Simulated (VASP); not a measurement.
Here is a VASP 6.6.1 calculation.

The input POSCAR:

```
Rh
1.0
    2.6900143566      0.0000000000      0.0000000000
   -1.3450071783      2.3296207694      0.0000000000
    0.0000000000      0.0000000000      4.4949163350
Rh
2
Direct
    0.6666666667      0.3333333333      0.7500000000
    0.3333333333      0.6666666667      0.2500000000
```

Contents of INCAR.step1:

```
ALGO = Normal
EDIFF = 1E-4
ENCUT = 520
GGA = PE
ISMEAR = 0
LASPH = T
LCHARG = F
LREAL = F
LWAVE = T
NBANDS = 22
NELM = 80
PREC = Accurate
SIGMA = 0.15
```

Contents of INCAR.step2:

```
ALGO = Normal
EDIFF = 1E-6
ENCUT = 520
ISIF = 2
ISMEAR = 0
ISTART = 1
LASPH = T
LCHARG = T
LELF = T
LMIXTAU = T
LREAL = F
LVHAR = T
LWAVE = F
METAGGA = R2SCAN
NBANDS = 22
NELM = 80
PREC = Accurate
SIGMA = 0.15
```

KPOINTS

```
k-points
0
Gamma
  18 18 12
```

Potentials or basis: VASP PAW PBE potentials, release 64 (Rh_pv).

Command:

```sh
$ cat potpaw_PBE.64/Rh_pv/POTCAR > POTCAR
$ cp INCAR.step1 INCAR
$ mpirun -np 1 vasp_std > vasp.out
$ cp INCAR.step2 INCAR
$ mpirun -np 1 vasp_std > vasp.out
```

(1) What does it give for the band gap on the k mesh?

(2) Estimate the pressure.

## Answers

(1) zero (bands 15 and 16 overlap by 2.51 eV).

(2) -4.7 GPa.

Caveat: the cell differs from its parent crystal (strain -0.015 along x and y, +0.015 along z); the stress differs along the axes, from -10 to -2 GPa; the PAW data sets were made with another functional, which shifts forces and pressure a little.

Timing: the r2SCAN single point behind this (2 atoms in its input) needed 7.1 min of wall time on one MPI rank of Intel Xeon 6975P-C (Granite Rapids). The host was shared, so the time is rough.
